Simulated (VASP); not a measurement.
# Se (Im-3m) in VASP: further runs, part 2 of 2

VASP 6.6.1.

**4. Relaxation of cell and atoms, LDA, target pressure 30 GPa, at which the enthalpy is minimised**

This run uses another cell than the first one, of 13.11 Å³/atom.

Input file INCAR:

```
SYSTEM = Se
PREC = Accurate ; ENCUT = 500
EDIFF = 1E-7 ; ISMEAR = 0
SIGMA = 0.1 ; LREAL = .False.
LASPH = .True. ; NELM = 120
ALGO = Normal ; ISIF = 3
LWAVE = .False. ; LCHARG = .False.
IBRION = 2 ; NSW = 70
EDIFFG = -0.004 ; PSTRESS = 300.0
GGA_COMPAT = .False. ; NELMIN = 4
```

Input file KPOINTS:

```
regular mesh
0
Gamma
  20 20 20
  0 0 0
```

Input file POSCAR:

```
Se
1.0
   -1.4852701494      1.4852701494      1.4852701494
    1.4852701494     -1.4852701494      1.4852701494
    1.4852701494      1.4852701494     -1.4852701494
Se
1
Direct
    0.0000000000      0.0000000000      0.0000000000
```

The run is started by

```console
$ cat potpaw_LDA.64/Se/POTCAR > POTCAR
$ mpirun -np 1 vasp_std > vasp.out
```

Run time: 59 s. Hardware: 1 thread of Intel Xeon 8481C, shared host; peak memory 0.14 GiB.

It converged, with:

```yaml
Free_energy: -3.4404 eV
Relaxed_volume: 15.41 Å³/atom
Relaxed_cell: a = 2.715 Å, b = 2.715 Å, c = 2.715 Å, α = 109.47°, β = 109.47°, γ = 109.47°
Space_group_after_relaxing_to_0.1_Å: Im-3m (No. 229)
Energy_change_on_relaxing_the_run_minimises_the_enthalpy: -725.3 meV/atom
Ionic_steps: 5
Pressure_after_relaxing: 30.0 GPa
Band_gap_on_the_k_mesh: zero (bands 3 and 4 overlap by 10.08 eV)
```

The path:
| step | energy change (eV) | largest force (eV/Å) | pressure (GPa) | volume (Å³) |
| --- | --- | --- | --- | --- |
| 1 | 0.0000 | 0.0000 | 76.26 | 13.11 |
| 2 | -0.9184 | 0.0000 | -8.98 | 21.67 |
| 3 | -0.7790 | 0.0000 | 26.02 | 15.72 |
| 4 | -0.7345 | 0.0000 | 29.36 | 15.46 |
| 5 | -0.7253 | 0.0000 | 30.03 | 15.41 |

Final structure:
```xyz
1
Lattice="-1.5677 1.5677 1.5677 1.5677 -1.5677 1.5677 1.5677 1.5677 -1.5677" Properties=species:S:1:pos:R:3 pbc="T T T"
Se    0.0000    0.0000    0.0000
```

Levels at points of the mesh, in eV from the Fermi level:
| k point | band 1 | band 2 | band 3 | band 4 | band 5 | band 6 | band 7 |
| --- | --- | --- | --- | --- | --- | --- | --- |
| (0.00, 0.00, 0.00) | -19.09 | 4.56 | 4.56 | 4.56 | 13.10 | 13.10 | 15.47 |
| (0.50, 0.00, 0.00) | -13.73 | -9.23 | 0.16 | 2.93 | 7.23 | 7.97 | 19.11 |
| (0.50, 0.50, 0.50) | -9.59 | -4.48 | -4.48 | -4.48 | 2.61 | 2.61 | 25.74 |

Caveat: the cell is relaxed towards a set pressure, so the run minimises the enthalpy, not the energy; the volume moved by over 15 % at a fixed basis, so the end points are rough.

**5. Relaxation of cell and atoms, LDA, target pressure 1e-06 GPa, at which the enthalpy is minimised**

This run uses another cell than the first one, of 18.96 Å³/atom.

Input file INCAR:

```
PREC = Accurate
ENCUT = 500
EDIFF = 1E-7
ISMEAR = 0
SIGMA = 0.1
LREAL = False
LASPH = True
NELM = 120
ALGO = Normal
ISIF = 3
LWAVE = False
LCHARG = False
GGA = CA
IBRION = 2
NSW = 70
EDIFFG = -0.004
PSTRESS = 9.999999999999999e-06
GGA_COMPAT = False
NELMIN = 4
```

Input file KPOINTS:

```
regular mesh
0
Gamma
  20 20 20
```

Input file POSCAR:

```
Se
1.0
   -1.6796958594      1.6796958594      1.6796958594
    1.6796958594     -1.6796958594      1.6796958594
    1.6796958594      1.6796958594     -1.6796958594
Se
1
Direct
    0.0000000000      0.0000000000      0.0000000000
```

Potentials or basis: VASP PAW LDA potentials, release 64 (Se).

The run is started by

```console
$ cat potpaw_LDA.64/Se/POTCAR > POTCAR
$ mpirun -np 1 vasp_std > vasp.out
```

OUTCAR:

```text
PREC = Accurate
   ENCUT = 500
   EDIFF = 1E-7
   ISMEAR = 0
   LREAL = False
   LASPH = True
   NELM = 120
   ISIF = 3
   GGA = CA
   IBRION = 2
   NSW = 70
   EDIFFG = -0.004
   PSTRESS = 9.999999999999999e-06
   NELMIN = 4

 ion  position               nearest neighbor table
   1  0.000  0.000  0.000-

  LATTYP: Found a body centered cubic cell.
 ALAT       =     3.3593917188

  Lattice vectors:

 A1 = (  -1.6796958594,   1.6796958594,   1.6796958594)
 A2 = (   1.6796958594,  -1.6796958594,   1.6796958594)
 A3 = (   1.6796958594,   1.6796958594,  -1.6796958594)

Analysis of symmetry for initial positions (statically):
=====================================================================
 Subroutine PRICEL returns:
[... 254 lines left out ...]

 E-fermi :   6.4340     XC(G=0): -11.0766

 val. band max:        6.4331009124   @ k =  -0.4000   0.5000   0.2000
 cond. band min:       6.4521666250   @ k =  -0.4500  -0.4500   0.2000
 fundamental gap:      0.0190657126
 Fermi energy:         6.4339866356

 k-point     1 :       0.0000    0.0000    0.0000
  band No.  band energies     occupation
      1     -10.2909      2.00000
      2       9.7487      0.00000
      3       9.7487      0.00000
      4       9.7487      0.00000
      5      18.4230      0.00000
      6      19.0583      0.00000
      7      19.0583      0.00000
[... 221 lines left out ...]
 k-point    24 :       0.2500    0.1000   -0.0000
  band No.  band energies     occupation
      1      -8.2010      2.00000
      2       2.7965      2.00000
      3       6.6669      0.00099
      4       8.5817      0.00000
      5      15.2405      0.00000
      6      16.4706      0.00000
      7      20.3826      0.00000

 [... further k-points ...]

------------------------ aborting loop because EDIFF is reached ----------------------------------------

  FORCE on cell =-STRESS in cart. coord.  units (eV):
  Direction    XX          YY          ZZ          XY          YZ          ZX
  --------------------------------------------------------------------------------------
  -------------------------------------------------------------------------------------
  Total       -0.0003109     -0.0003109     -0.0003109      0.0000000      0.0000000     -0.0000000
  in kB       -0.0262266     -0.0262266     -0.0262266      0.0000000      0.0000000     -0.0000000
  external PRESSURE =      -0.0262366 kB  Pullay stress =       0.0000100 kB
[... 20 lines left out ...]
  energy  without entropy=       -3.7182482322  energy(sigma->0) =       -3.71961816

  enthalpy is  TOTEN    =        -3.7209879696 eV   P V=        0.0000001185

 reached required accuracy - stopping structural energy minimisation
```

OSZICAR:

```text
N       E                     dE             d eps       ncg     rms          rms(c)
DAV:   1     0.885877380447E+01    0.88588E+01   -0.28587E+03  3598   0.708E+02
DAV:   2    -0.354210986700E+01   -0.12401E+02   -0.12001E+02  5103   0.823E+01
DAV:   3    -0.372385758426E+01   -0.18175E+00   -0.18078E+00  4214   0.110E+01
[... 15 lines left out ...]
       N       E                     dE             d eps       ncg     rms          rms(c)
DAV:   1    -0.372100652839E+01   -0.25630E-04   -0.51906E-04  3773   0.147E-01    0.234E-02
DAV:   2    -0.372099296272E+01    0.13566E-04   -0.13405E-05  4109   0.260E-02    0.117E-02
DAV:   3    -0.372098811965E+01    0.48431E-05   -0.13869E-05  3871   0.225E-02    0.287E-03
DAV:   4    -0.372098808817E+01    0.31481E-07   -0.43914E-08  3577   0.200E-03
   3 F= -.37209880E+01 E0= -.37196180E+01  d E =-.183878E-04
```

CONTCAR:

```text
Se
   1.00000000000000
    -1.6807215304439755    1.6807215304439755    1.6807215304439755
     1.6807215304439755   -1.6807215304439755    1.6807215304439755
     1.6807215304439755    1.6807215304439755   -1.6807215304439755
  Se
     1
Direct
     0.0000000000000000    0.0000000000000000    0.0000000000000000

  0.00000000E+00  0.00000000E+00  0.00000000E+00
```

Wall time 27 s (1 thread of Intel Xeon 8481C, shared host); peak memory 0.15 GiB.

Results:

```yaml
Free_energy: -3.7210 eV
Relaxed_volume: 18.99 Å³/atom
Relaxed_cell: a = 2.911 Å, b = 2.911 Å, c = 2.911 Å, α = 109.47°, β = 109.47°, γ = 109.47°
Space_group_after_relaxing_to_0.1_Å: Im-3m (No. 229)
Energy_change_on_relaxing_the_run_minimises_the_enthalpy: -0.0 meV/atom
Ionic_steps: 3
Pressure_after_relaxing: 0.0 GPa
Band_gap_on_the_k_mesh: zero (bands 3 and 4 overlap by 7.41 eV)
```

Final structure:
```
Se
1.0
    -1.68072    1.68072    1.68072
     1.68072   -1.68072    1.68072
     1.68072    1.68072   -1.68072
Se
1
Cartesian
  0.0000 0.0000 0.0000
```

Levels at points of the mesh, in eV from the Fermi level:
| k point | band 1 | band 2 | band 3 | band 4 | band 5 | band 6 | band 7 |
| --- | --- | --- | --- | --- | --- | --- | --- |
| (0.00, 0.00, 0.00) | -16.72 | 3.31 | 3.31 | 3.31 | 11.99 | 12.62 | 12.62 |
| (0.50, 0.00, 0.00) | -12.89 | -7.17 | 0.08 | 2.33 | 6.97 | 8.31 | 17.75 |
| (0.50, 0.50, 0.50) | -10.19 | -3.46 | -3.46 | -3.46 | 3.78 | 3.78 | 23.36 |

Caveat: the cell is relaxed towards a set pressure, so the run minimises the enthalpy, not the energy.

**6. Relaxation of cell and atoms, LDA, target pressure 125 GPa, at which the enthalpy is minimised**

This run uses another cell than the first one, of 11.69 Å³/atom.

Input file INCAR:

```
SYSTEM = Se
PREC = Accurate ; ENCUT = 500
EDIFF = 1E-7 ; ISMEAR = 0
SIGMA = 0.1 ; LREAL = .False.
LASPH = .True. ; NELM = 120
ALGO = Normal ; ISIF = 3
LWAVE = .False. ; LCHARG = .False.
GGA = CA ; IBRION = 2
NSW = 70 ; EDIFFG = -0.004
PSTRESS = 1250.0 ; GGA_COMPAT = .False.
NELMIN = 4
```

Input file KPOINTS:

```
regular mesh
0
Gamma
  20 20 20
  0 0 0
```

Input file POSCAR:

```
Se
1.0
   -1.4296863760      1.4296863760      1.4296863760
    1.4296863760     -1.4296863760      1.4296863760
    1.4296863760      1.4296863760     -1.4296863760
Se
1
Direct
    0.0000000000      0.0000000000      0.0000000000
```

Potentials or basis: VASP PAW LDA potentials, release 64 (Se).

The run is started by

```console
$ cat potpaw_LDA.64/Se/POTCAR > POTCAR
$ mpirun -np 1 vasp_std > vasp.out
```

Wall time 25 s (1 thread of Intel Xeon 8481C, shared host); peak memory 0.13 GiB.

It converged, with:

| Quantity | Value |
| --- | --- |
| Free energy | -1.8733 eV |
| Relaxed volume | 11.74 Å³/atom |
| Relaxed cell | a = 2.480 Å, b = 2.480 Å, c = 2.480 Å, α = 109.47°, β = 109.47°, γ = 109.47° |
| Space group after relaxing (to 0.1 Å) | Im-3m (No. 229) |
| Energy change on relaxing (the run minimises the enthalpy) | -40.0 meV/atom |
| Ionic steps | 3 |
| Pressure after relaxing | 125.0 GPa |
| Band gap on the k mesh | zero (bands 3 and 4 overlap by 14.69 eV) |

The path:
```csv
step,energy change (eV),largest force (eV/Å),pressure (GPa),volume (Å³)
1,0.0000,0.0000,127.28,11.69
2,-0.2140,0.0000,114.94,11.97
3,-0.0400,0.0000,124.98,11.74
```

Final structure:
```cif
data_structure
_symmetry_space_group_name_H-M 'P 1'
_symmetry_Int_Tables_number 1
_cell_length_a 2.4799
_cell_length_b 2.4799
_cell_length_c 2.4799
_cell_angle_alpha 109.471
_cell_angle_beta 109.471
_cell_angle_gamma 109.471
_cell_volume 11.74
loop_
_atom_site_label
_atom_site_type_symbol
_atom_site_fract_x
_atom_site_fract_y
_atom_site_fract_z
_atom_site_occupancy
Se1 Se 0.00000 0.00000 0.00000 1
```

Levels at points of the mesh, in eV from the Fermi level:
```csv
k point,band 1,band 2,band 3,band 4,band 5,band 6,band 7
"(0.00, 0.00, 0.00)",-23.05,6.84,6.84,6.84,13.87,13.87,13.87
"(0.50, 0.00, 0.00)",-15.25,-12.50,0.38,3.76,7.45,7.88,21.44
"(0.50, 0.50, 0.50)",-8.32,-6.07,-6.07,-6.07,0.74,0.74,29.39
```

Caveat: the cell is relaxed towards a set pressure, so the run minimises the enthalpy, not the energy.

**7. The runs side by side**

| cell | gap on the mesh (eV) | pressure (GPa) |
| --- | --- | --- |
| relaxed to 250 GPa from a = 2.395 Å, angles 109.5°, 1 atom | none | 250.0 |
| relaxed to 30 GPa from a = 2.713 Å, angles 109.5°, 1 atom | none | 30.0 |
| relaxed to 30 GPa from a = 2.573 Å, angles 109.5°, 1 atom | none | 30.0 |
| relaxed to 1e-06 GPa from a = 2.909 Å, angles 109.5°, 1 atom | none | 0.0 |
| relaxed to 125 GPa from a = 2.476 Å, angles 109.5°, 1 atom | none | 125.0 |

Alike in all rows: task relaxation of cell and atoms; level LDA; potentials or basis VASP PAW LDA potentials, release 64 (Se); no spin polarisation; k mesh 20 × 20 × 20; cutoff (eV) 500; smearing gaussian 0.1 eV.

Caveats: the cell is relaxed towards a set pressure, so the run minimises the enthalpy, not the energy; the volume moved by over 15 % at a fixed basis, so the end points are rough (at least some runs).

Absolute energies hang on the potentials; compare differences alone.

The gap in the log of VASP goes by the Fermi energy; the results here count the filled bands.